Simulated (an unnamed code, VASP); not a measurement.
# Two plane-wave programs on SiO2

The input INCAR:

```
SYSTEM = SiO2
PREC = Accurate
ENCUT = 520
EDIFF = 1E-6
ISMEAR = 0
SIGMA = 0.05
LREAL = .FALSE.
LASPH = .TRUE.
NELM = 60
ALGO = Normal
ISIF = 2
LWAVE = .FALSE.
LCHARG = .TRUE.
GGA = PE
LELF = .TRUE.
LVHAR = .TRUE.
NBANDS = 34
```

KPOINTS

```
Automatic mesh
0
G
  6 6 4
  0 0 0
```

The input POSCAR:

```
SiO2
1.0
    4.6965043738      0.0000000000      0.0000000000
   -2.3482521869      4.0672920967      0.0000000000
    0.0000000000      0.0000000000      5.5846859247
Si O
3 6
Direct
    0.5000000000      0.0000000000      0.0000000000
    0.5000000000      0.5000000000      0.3333333333
    0.0000000000      0.5000000000      0.6666666667
    0.4159266453      0.2079633227      0.1666666667
    0.2079633227      0.4159266453      0.5000000000
    0.7920366773      0.2079633227      0.8333333333
    0.5840733547      0.7920366773      0.1666666667
    0.7920366773      0.5840733547      0.5000000000
    0.2079633227      0.7920366773      0.8333333333
```

Input for the unnamed code:

```yaml
crystal:
  lattice:
    - [4.6965043738, 0.0, 0.0]
    - [-2.3482521869, 4.0672920967, 0.0]
    - [0.0, 0.0, 5.5846859247]
  atoms:
    - { symbol: Si, position: [0.5, 0.0, 0.0] }
    - { symbol: Si, position: [0.5, 0.5, 0.3333333333] }
    - { symbol: Si, position: [0.0, 0.5, 0.6666666667] }
    - { symbol: O, position: [0.4159266453, 0.2079633227, 0.1666666667] }
    - { symbol: O, position: [0.2079633227, 0.4159266453, 0.5] }
    - { symbol: O, position: [0.7920366773, 0.2079633227, 0.8333333333] }
    - { symbol: O, position: [0.5840733547, 0.7920366773, 0.1666666667] }
    - { symbol: O, position: [0.7920366773, 0.5840733547, 0.5] }
    - { symbol: O, position: [0.2079633227, 0.7920366773, 0.8333333333] }
basis:
  ecutwfc: 420
kpoints:
  mp_grid: { grid: [6, 6, 4] }
hamiltonian:
  xc: pbe
scf:
  occupations: { method: gaussian, width: 0.05 }
output:
  forces: true
  stress: true
  eigenvalues: true
```

Change from the starting cell: strain -0.080 along x and y, +0.000 along z, atoms carried along.

Alike in both runs: task single point; functional PBE; k mesh 6 × 6 × 4; occupations gaussian, width 0.05 eV; no spin polarisation.

|  | VASP | unnamed code |
| --- | --- | --- |
| version | VASP 6.6.1 | unnamed code |
| potentials or method | VASP PAW PBE potentials, release 64 (Si, O) | scalar-relativistic, plane waves, PAW |
| plane-wave cutoff (eV) | 520 | 420 |
| valence electrons in the cell | 48 | 48 |

```csv
,VASP,unnamed code,unnamed code less VASP
gap on the k mesh at the Fermi level (eV),6.15,6.15,+0.003
least direct gap on the mesh (eV),6.22,6.22,0.000
pressure (GPa),39.7,39.4,-0.25
"traceless stress, the component that is largest in VASP (GPa)",-1.86,-1.93,-0.070
rms of the force components (eV/Å),0.771,0.778,+0.0066
```

Atom by atom the forces differ by 0.007 eV/Å (rms over components). Both programs put the cell under a high pressure, so it lies far from rest at this level.

Cost of the runs:

|  | unnamed code | VASP |
| --- | --- | --- |
| wall time | 2.2 s | not given |
| run on | 2 threads | 1 core |
| processor | Intel Xeon at 2.6 GHz (Ice Lake) | Intel Xeon 6975P-C (Granite Rapids) |
| launch command | `dft run input.yaml --threads 2 --pin off --max-ram 5120MiB --backend cpu --events-out ev --progress --plain --runs-dir out` | `mpirun -np 1 vasp_std > vasp.out` |

Each time is that of a single run on a host shared with other jobs, which can slow it. A time includes anything else that the run computed. The unnamed code was a development build.
